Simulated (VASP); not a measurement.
Wanted: the native input for a VASP 6.6.1 run.

```
Task                   : single point
Functional             : PBE
Potentials or basis    : VASP PAW PBE potentials, release 64 (Tl_d, F)
Cutoff                 : 520 eV
k mesh                 : 6 × 6 × 6
Occupations            : gaussian, width 0.1 eV
Spin                   : no spin polarisation
Dipole correction      : no
Further INCAR settings : ALGO = Normal; EDIFF = 1e-07; NBANDS = 42
```

The structure of Tl2F lies in POSCAR:

```
Tl2F
1.0
    6.6889866429      0.0000000000      0.0000000000
    0.0000000000      6.6889866429      0.0000000000
    0.0000000000      0.0000000000      5.9146639377
Tl F
4 2
Direct
    0.2610809445      0.2610809445      0.0000000000
    0.2610809445      0.7389190555      0.0000000000
    0.7389190555      0.2610809445      0.0000000000
    0.7389190555      0.7389190555      0.0000000000
    0.5000000000      0.5000000000      0.2232074675
    0.5000000000      0.5000000000      0.7767925325
```

The cell was generated, and may not be a known phase.

One way to write it, as run:

INCAR

```
SYSTEM = Tl2F
PREC = Accurate
ENCUT = 520
EDIFF = 1E-7
ISMEAR = 0
SIGMA = 0.1
LREAL = .False.
LASPH = .True.
NELM = 100
ALGO = Normal
ISIF = 2
LWAVE = .False.
LCHARG = .True.
GGA = PE
LELF = .True.
LVHAR = .True.
NBANDS = 42
```

KPOINTS

```
regular mesh
0
Gamma
  6 6 6
  0 0 0
```

Potentials or basis: VASP PAW PBE potentials, release 64 (Tl_d, F).

The run is started by

```sh
$ cat potpaw_PBE.64/Tl_d/POTCAR potpaw_PBE.64/F/POTCAR > POTCAR
$ mpirun -np 1 vasp_std > vasp.out
```

It gave:

```yaml
Pressure: 0.0 GPa
Largest_force: 0.009 eV/Å
Band_gap_on_the_k_mesh: zero (bands 33 and 34 overlap by 2.45 eV)
```

Caveat: spin-orbit coupling is left out, which moves the levels of the heavy elements.

Run time: 4.3 min on 1 thread of Intel(R) Xeon(R) 6975P-C (Granite Rapids) (shared host), peak memory 0.54 GiB.
